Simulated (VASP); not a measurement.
# TaTc (P4/mmm) in VASP: a series of runs

TaTc is run at these levels: LDA; tasks: single point.

Program: VASP 6.6.1. These are calculated values, not measurements. Logs are shortened: lines on timing, memory, paths and dates and some standing lists are left out, and cuts for length are marked.

## Step 1: The cell of the first run

The typed cell holds 4 atoms: a = 3.130 Å, b = 4.431 Å, c = 4.431 Å, α = 90.00°, β = 90.00°, γ = 90.00°.

## Step 2: Single point, LDA

Input file INCAR:

```
  ALGO = Normal
  EDIFF = 1E-6
  ENCUT = 520
  ISIF = 2
  ISMEAR = -1
  LASPH = T
  LCHARG = T
  LELF = T
  LREAL = F
  LVHAR = T
  LWAVE = F
  NBANDS = 32
  NELM = 60
  PREC = Accurate
  SIGMA = 0.1
```

Input file KPOINTS:

```
k-points
0
Gamma
  6 6 6
```

Input file POSCAR:

```
TaTc
1.0
    3.1304013530      0.0000000000      0.0000000000
    0.0000000000      4.4305867217      0.0000000000
    0.0000000000      0.0000000000      4.4305867217
Tc Ta
2 2
Direct
    0.0000000000      0.0000000000      0.0000000000
    0.0000000000      0.5000000000      0.5000000000
    0.5000000000      0.0000000000      0.5000000000
    0.5000000000      0.5000000000      0.0000000000
```

Potentials or basis: VASP PAW LDA potentials, release 64 (Tc_pv, Ta_pv).

The run is started by

```console
$ cat potpaw_LDA.64/Tc_pv/POTCAR potpaw_LDA.64/Ta_pv/POTCAR > POTCAR
$ mpirun -np 1 vasp_std > vasp.out
```

OUTCAR:

```text
EDIFF = 1E-6
   ENCUT = 520
   ISIF = 2
   ISMEAR = -1
   LASPH = T
   LREAL = F
   NELM = 60
   PREC = Accurate

 ion  position               nearest neighbor table
   1  0.000  0.000  0.000-   3 2.71   4 2.71   3 2.71   4 2.71   3 2.71   4 2.71   3 2.71   4 2.71
                             2 3.13   2 3.13   2 3.13   2 3.13
   2  0.000  0.500  0.500-   3 2.71   4 2.71   4 2.71   3 2.71   3 2.71   4 2.71   4 2.71   3 2.71
                             1 3.13   1 3.13   1 3.13   1 3.13
   3  0.500  0.000  0.500-   1 2.71   2 2.71   1 2.71   2 2.71   1 2.71   2 2.71   1 2.71   2 2.71
                             4 3.13   4 3.13   4 3.13   4 3.13
   4  0.500  0.500  0.000-   1 2.71   2 2.71   2 2.71   1 2.71   1 2.71   2 2.71   2 2.71   1 2.71
                             3 3.13   3 3.13   3 3.13   3 3.13

  LATTYP: Found a simple tetragonal cell.
 ALAT       =     4.4305867217
 C/A-ratio  =     0.7065432977

  Lattice vectors:

 A1 = (   0.0000000000,   4.4305867217,   0.0000000000)
 A2 = (   0.0000000000,   0.0000000000,   4.4305867217)
 A3 = (   3.1304013530,   0.0000000000,   0.0000000000)

Analysis of symmetry for initial positions (statically):
=====================================================================
 Subroutine PRICEL returns following result:

  LATTYP: Found a simple tetragonal cell.
 ALAT       =     3.1328979155
 C/A-ratio  =     0.9992031140

  Lattice vectors:

 A1 = (   0.0000000000,   2.2152933609,  -2.2152933609)
 A2 = (   0.0000000000,   2.2152933609,   2.2152933608)
 A3 = (   3.1304013530,   0.0000000000,   0.0000000000)

   2 primitive cells build up your supercell.

 Routine SETGRP: Setting up the symmetry group for a
 simple tetragonal supercell.

 Subroutine GETGRP returns: Found 16 space group operations
 (whereof 16 operations were pure point group operations)
 out of a pool of 16 trial point group operations.

The static configuration has the point symmetry D_4h.

Analysis of symmetry for dynamics (positions and initial velocities):
=====================================================================
 Subroutine PRICEL returns following result:

  LATTYP: Found a simple tetragonal cell.
 ALAT       =     3.1328979155
 C/A-ratio  =     0.9992031140

  Lattice vectors:

 A1 = (   0.0000000000,   2.2152933609,  -2.2152933609)
 A2 = (   0.0000000000,   2.2152933609,   2.2152933608)
 A3 = (   3.1304013530,   0.0000000000,   0.0000000000)

   2 primitive cells build up your supercell.

 Routine SETGRP: Setting up the symmetry group for a
 simple tetragonal supercell.

 Subroutine GETGRP returns: Found 16 space group operations
 (whereof 16 operations were pure point group operations)
 out of a pool of 16 trial point group operations.

The dynamic configuration has the point symmetry D_4h.

 Subroutine INISYM returns: Found 16 space group operations
 (whereof 16 operations are pure point group operations),
 and found     2 'primitive' translations

----------------------------------------------------------------------------------------

                                     Primitive cell

  volume of cell :      30.7250

  direct lattice vectors                    reciprocal lattice vectors
     0.000000000  2.215293361 -2.215293361     0.000000000  0.225703741 -0.225703741
     0.000000000  2.215293361  2.215293361     0.000000000  0.225703741  0.225703741
     3.130401353  0.000000000  0.000000000     0.319447856  0.000000000  0.000000000

  length of vectors
     3.132897916  3.132897916  3.130401353     0.319193292  0.319193292  0.319447856

  position of ions in fractional coordinates (direct lattice)
     0.000000000  0.000000000  0.000000000
     0.500000000  0.500000000  0.500000000

  ion indices of the primitive-cell ions
   primitive index   ion index
                 1           1
                 2           3

----------------------------------------------------------------------------------------

 KPOINTS: k-points

Automatic generation of k-mesh.
 Grid dimensions read from file:
 generate k-points for:    6    6    6

 Generating k-lattice:

  Cartesian coordinates                     Fractional coordinates (reciprocal lattice)
     0.053241309  0.000000000  0.000000000     0.166666667  0.000000000  0.000000000
     0.000000000  0.037617290  0.000000000     0.000000000  0.166666667  0.000000000
     0.000000000  0.000000000  0.037617290     0.000000000  0.000000000  0.166666667

  Length of vectors
     0.053241309  0.037617290  0.037617290

  Shift w.r.t. Gamma in fractional coordinates (k-lattice)
     0.000000000  0.000000000  0.000000000

 Subroutine IBZKPT returns following result:
 ===========================================

 Found     40 irreducible k-points:

 Following reciprocal coordinates:
            Coordinates               Weight
  0.000000  0.000000  0.000000      1.000000
  0.166667  0.000000  0.000000      2.000000
  0.333333  0.000000  0.000000      2.000000
  0.500000  0.000000  0.000000      1.000000
  0.000000  0.166667  0.000000      4.000000
  0.166667  0.166667  0.000000      8.000000
[... 16 lines left out ...]
  0.333333  0.333333  0.166667     16.000000
  0.500000  0.333333  0.166667      8.000000
 [... further k-points ...]
   k-points           NKPTS =     40   k-points in BZ     NKDIM =     40   number of bands    NBANDS=     32
   number of dos      NEDOS =    301   number of ions     NIONS =      4
   total plane-waves  NPLWV =  31104
   dimension x,y,z NGX =    24 NGY =   36 NGZ =   36
   dimension x,y,z NGXF=    48 NGYF=   72 NGZF=   72
   ions per type =               2   2
   NGX,Y,Z   is equivalent  to a cutoff of  12.75, 13.51, 13.51 a.u.
   NGXF,Y,Z  is equivalent  to a cutoff of  25.49, 27.02, 27.02 a.u.
 SYSTEM =  unknown system
   PREC   = accura    normal or accurate (medium, high low for compatibility)
   ISTART =      0    job   : 0-new  1-cont  2-samecut
   ICHARG =      2    charge: 1-file 2-atom 10-const
   ISPIN  =      1    spin polarized calculation?
   LNONCOLLINEAR =      F non collinear calculations
   LSORBIT =      F    spin-orbit coupling
   LASPH  =      T    aspherical Exc in radial PAW
   ENCUT  =  520.0 eV  38.22 Ry    6.18 a.u.   5.82  8.24  8.24*2*pi/ulx,y,z
   NELM   =     60;   NELMIN=  2; NELMDL= -5     # of ELM steps
   EDIFF  = 0.1E-05   stopping-criterion for ELM
   LREAL  =      F    real-space projection
   EDIFFG = 0.1E-04   stopping-criterion for IOM
   NSW    =      0    number of steps for IOM
   IBRION =     -1    ionic relax: 0-MD 1-quasi-New 2-CG
   NFREE  =      0    steps in history (QN), initial steepest desc. (CG)
   ISIF   =      2    stress and relaxation
   ISYM   =      2    0-nonsym 1-usesym 2-fastsym
   POTIM  = 0.5000    time-step for ionic-motion
   TEBEG  =    0.0;   TEEND  =   0.0 temperature during run
   PSTRESS=    0.0 pullay stress
   NELECT =      48.0000    total number of electrons
   NUPDOWN=      -1.0000    fix difference up-down
   EMIN   =  10.00;   EMAX   =-10.00  energy-range for DOS
   EFERMI =   0.00;   METHOD = LEGACY
   ISMEAR =    -1;   SIGMA  =   0.10  broadening in eV -4-tet -1-fermi 0-gaus
   EFERMI_NEDOS =   21; number of points for ismear=-14 and -15
   IALGO  =     38    algorithm
   IMIX   =      4    mixing-type and parameters
     AMIX     =   0.40;   BMIX     =  1.00
     AMIX_MAG =   1.60;   BMIX_MAG =  1.00
  volume/ion in A,a.u.               =      15.36       103.67
  Fermi-wavevector in a.u.,A,eV,Ry     =   1.507698  2.849136 30.928135  2.273154
  Thomas-Fermi vector in A             =   2.618250
   LORBIT       =      0    0 simple, 1 ext, 2 COOP (PROOUT), +10 PAW based schemes
   GGA     = CA    functional components
   LHFCALC =     F    Hartree Fock is set to
   AEXX    =    0.0000 exact exchange contribution
   IVDW    =     0    specifies the selected vdW correction
   LEPSILON=     F    determine dielectric tensor
   LRPA    =     F    only Hartree local field effects (RPA)
 non-spin polarized calculation
  energy-cutoff  :      520.00
  volume of cell :       61.45
 maximum number of plane-waves:      1680
 NGX is ok and might be reduce to    24

 number of electron      48.0000000 magnetization

 Free energy of the ion-electron system (eV)
  ---------------------------------------------------
  ext. energy  EPLUGINS =         0.00000000
  ---------------------------------------------------
  free energy    TOTEN  =       -51.00178187 eV

  energy without entropy =      -50.96340891  energy(sigma->0) =      -50.98259539

 E-fermi :   9.8120     XC(G=0): -13.6316

 val. band max:        9.8116254780   @ k =   0.0000   0.3333   0.3333
 cond. band min:       9.8122094963   @ k =   0.5000   0.5000   0.3333
 fundamental gap:      0.0005840183
 Fermi energy:         9.8120263767

 k-point     1 :       0.0000    0.0000    0.0000
  band No.  band energies     occupation
      1     -29.1199      2.00000
      2     -29.1199      2.00000
      3     -28.9071      2.00000
      4     -28.8983      2.00000
      5     -28.8983      2.00000
      6     -28.8289      2.00000
[... 24 lines left out ...]
     31      14.9740      0.00000
     32      14.9742      0.00000

 k-point     2 :       0.1667    0.0000    0.0000
  band No.  band energies     occupation
      1     -29.0939      2.00000
      2     -29.0939      2.00000
      3     -28.9457      2.00000
      4     -28.8839      2.00000
      5     -28.8839      2.00000
      6     -28.8783      2.00000
[... 24 lines left out ...]
     31      13.2108      0.00000
     32      14.4390      0.00000

 k-point     3 :       0.3333    0.0000    0.0000
  band No.  band energies     occupation
      1     -29.0406      2.00000
      2     -29.0406      2.00000
      3     -29.0214      2.00000
      4     -28.9762      2.00000
      5     -28.8548      2.00000
      6     -28.8548      2.00000
[... 24 lines left out ...]
     31      13.2623      0.00000
     32      13.7918      0.00000

 k-point     4 :       0.5000    0.0000    0.0000
  band No.  band energies     occupation
      1     -29.0587      2.00000
      2     -29.0246      2.00000
      3     -29.0134      2.00000
      4     -29.0134      2.00000
      5     -28.8401      2.00000
      6     -28.8401      2.00000
[... 24 lines left out ...]
     31      12.5254      0.00000
     32      14.7819      0.00000

 k-point     5 :       0.0000    0.1667    0.0000
  band No.  band energies     occupation
      1     -29.1048      2.00000
      2     -29.0900      2.00000
      3     -28.9129      2.00000
      4     -28.8997      2.00000
      5     -28.8976      2.00000
      6     -28.8318      2.00000
[... 584 lines left out ...]
     31      12.5333      0.00000
     32      13.0527      0.00000

 k-point    22 :       0.1667    0.3333    0.1667
  band No.  band energies     occupation
      1     -29.0650      2.00000
      2     -28.9854      2.00000
      3     -28.9705      2.00000
      4     -28.9214      2.00000
      5     -28.8983      2.00000
      6     -28.8736      2.00000
[... 24 lines left out ...]
     31      12.0641      0.00000
     32      13.8844      0.00000

 k-point    23 :       0.3333    0.3333    0.1667
  band No.  band energies     occupation
      1     -29.0557      2.00000
      2     -29.0471      2.00000
      3     -29.0241      2.00000
      4     -28.9693      2.00000
      5     -28.9335      2.00000
      6     -28.8555      2.00000
[... 24 lines left out ...]
     31      12.6991      0.00000
     32      13.8939      0.00000

 k-point    24 :       0.5000    0.3333    0.1667
  band No.  band energies     occupation
      1     -29.0925      2.00000
      2     -29.0791      2.00000
      3     -29.0527      2.00000
      4     -28.9796      2.00000
      5     -28.9206      2.00000
      6     -28.8451      2.00000
[... 24 lines left out ...]
     31      14.1448      0.00000
     32      14.2464      0.00000

 [... further k-points ...]

------------------------ aborting loop because EDIFF is reached ----------------------------------------

  FORCE on cell =-STRESS in cart. coord.  units (eV):
  Direction    XX          YY          ZZ          XY          YZ          ZX
  --------------------------------------------------------------------------------------
  -------------------------------------------------------------------------------------
  Total        0.3148225      0.3079541      0.3079541      0.0000000      0.0000000     -0.0000000
  in kB        8.2083109      8.0292343      8.0292343      0.0000000      0.0000000     -0.0000000
  external PRESSURE =       8.0889265 kB  Pullay stress =       0.0000000 kB

 VOLUME and BASIS-vectors are now :
 -----------------------------------------------------------------------------
  energy-cutoff  :      520.00
  volume of cell :       61.45
      direct lattice vectors                 reciprocal lattice vectors
     3.130401353  0.000000000  0.000000000     0.319447856  0.000000000  0.000000000
     0.000000000  4.430586722  0.000000000     0.000000000  0.225703741  0.000000000
     0.000000000  0.000000000  4.430586722     0.000000000  0.000000000  0.225703741

 POSITION                                       TOTAL-FORCE (eV/Angst)
 -----------------------------------------------------------------------------------
      0.00000      0.00000      0.00000         0.000000      0.000000     -0.000000
      0.00000      2.21529      2.21529         0.000000     -0.000000      0.000000
      1.56520      0.00000      2.21529         0.000000      0.000000      0.000000
      1.56520      2.21529      0.00000         0.000000      0.000000     -0.000000
 -----------------------------------------------------------------------------------
    total drift:                                0.000000     -0.000000     -0.000000

  FREE ENERGIE OF THE ION-ELECTRON SYSTEM (eV)
  ---------------------------------------------------
  free  energy   TOTEN  =       -51.0017818675 eV

  energy  without entropy=      -50.9634089116  energy(sigma->0) =      -50.98259539
```

Wall time 32 s (1 thread of Intel Xeon 6975P-C (Granite Rapids), shared host); peak memory 0.19 GiB.

What came out:

```yaml
Free_energy: -51.0018 eV
Pressure: 0.8 GPa
Band_gap_on_the_k_mesh: zero (bands 24 and 25 overlap by 2.10 eV)
```

Levels at points of the mesh, in eV from the Fermi level:
| k point | band 21 | band 22 | band 23 | band 24 | band 25 | band 26 | band 27 | band 28 |
| --- | --- | --- | --- | --- | --- | --- | --- | --- |
| (0.00, 0.00, 0.00) | -1.48 | -1.48 | 1.16 | 1.35 | 1.41 | 1.41 | 1.98 | 2.00 |
| (0.50, 0.00, 0.00) | -2.47 | -2.22 | -1.33 | -1.33 | -0.08 | 0.40 | 0.40 | 1.26 |
| (0.00, 0.50, 0.00) | -1.83 | -1.83 | -1.06 | -1.06 | 0.55 | 0.55 | 1.41 | 1.41 |
| (0.50, 0.50, 0.00) | -2.16 | -2.16 | -1.68 | -1.68 | 1.45 | 1.45 | 1.63 | 1.63 |
| (0.00, 0.50, 0.50) | -1.32 | -1.32 | -1.32 | -1.32 | -0.08 | -0.08 | 0.39 | 0.39 |
| (0.50, 0.50, 0.50) | 1.15 | 1.15 | 1.36 | 1.36 | 1.40 | 1.40 | 1.42 | 1.42 |

Caveat: spin-orbit coupling is left out, which moves the levels of the heavy elements.

## Step 3: Single point, LDA

Input file INCAR:

```
  PREC = Accurate
  ENCUT = 520
  EDIFF = 1E-6
  ISMEAR = -1
  SIGMA = 0.1
  LREAL = False
  LASPH = True
  NELM = 80
  ALGO = Normal
  ISIF = 2
  LWAVE = False
  LCHARG = False
  NBANDS = 32
```

Input file KPOINTS:

```
regular mesh
0
Gamma
  8 6 6
```

Input file POSCAR:

```
TaTc
1.0
    3.1334697870      0.0000000000      0.0000000000
    0.0000000000      4.4287199387      0.0000000000
    0.0000000000      0.0000000000      4.4287199387
Tc Ta
2 2
Direct
    0.0000000000      0.0000000000      0.0000000000
    0.0000000000      0.5000000000      0.5000000000
    0.5000000000      0.0000000000      0.5000000000
    0.5000000000      0.5000000000      0.0000000000
```

Potentials or basis: VASP PAW LDA potentials, release 64 (Tc_pv, Ta_pv).

The run is started by

```console
$ cat potpaw_LDA.64/Tc_pv/POTCAR potpaw_LDA.64/Ta_pv/POTCAR > POTCAR
$ mpirun -np 1 vasp_std > vasp.out
```

Wall time 37 s (1 thread of Intel Xeon 6975P-C (Granite Rapids), shared host); peak memory 0.2 GiB.

The run converged. Its results:

* Free energy: -50.9966 eV
* Pressure: 0.8 GPa
* Band gap on the k mesh: zero (bands 24 and 25 overlap by 2.10 eV)

Levels at points of the mesh, in eV from the Fermi level:
| k point | band 20 | band 21 | band 22 | band 23 | band 24 | band 25 | band 26 | band 27 | band 28 | band 29 |
| --- | --- | --- | --- | --- | --- | --- | --- | --- | --- | --- |
| (0.00, 0.00, 0.00) | -1.37 | -1.37 | -1.36 | 1.27 | 1.47 | 1.52 | 1.52 | 2.09 | 2.10 | 2.67 |
| (0.50, 0.00, 0.00) | -2.36 | -2.36 | -2.11 | -1.21 | -1.21 | 0.03 | 0.51 | 0.51 | 1.37 | 1.38 |
| (0.00, 0.50, 0.00) | -2.51 | -1.72 | -1.72 | -0.95 | -0.95 | 0.67 | 0.67 | 1.53 | 1.53 | 2.01 |
| (0.50, 0.50, 0.00) | -3.01 | -2.06 | -2.06 | -1.57 | -1.57 | 1.56 | 1.56 | 1.73 | 1.73 | 2.06 |
| (0.00, 0.50, 0.50) | -2.11 | -1.21 | -1.21 | -1.21 | -1.21 | 0.03 | 0.03 | 0.50 | 0.50 | 0.51 |
| (0.50, 0.50, 0.50) | -3.44 | 1.27 | 1.27 | 1.47 | 1.47 | 1.51 | 1.51 | 1.52 | 1.52 | 2.66 |

Caveat: spin-orbit coupling is left out, which moves the levels of the heavy elements.

The gap in the log of VASP goes by the Fermi energy; the results here count the filled bands.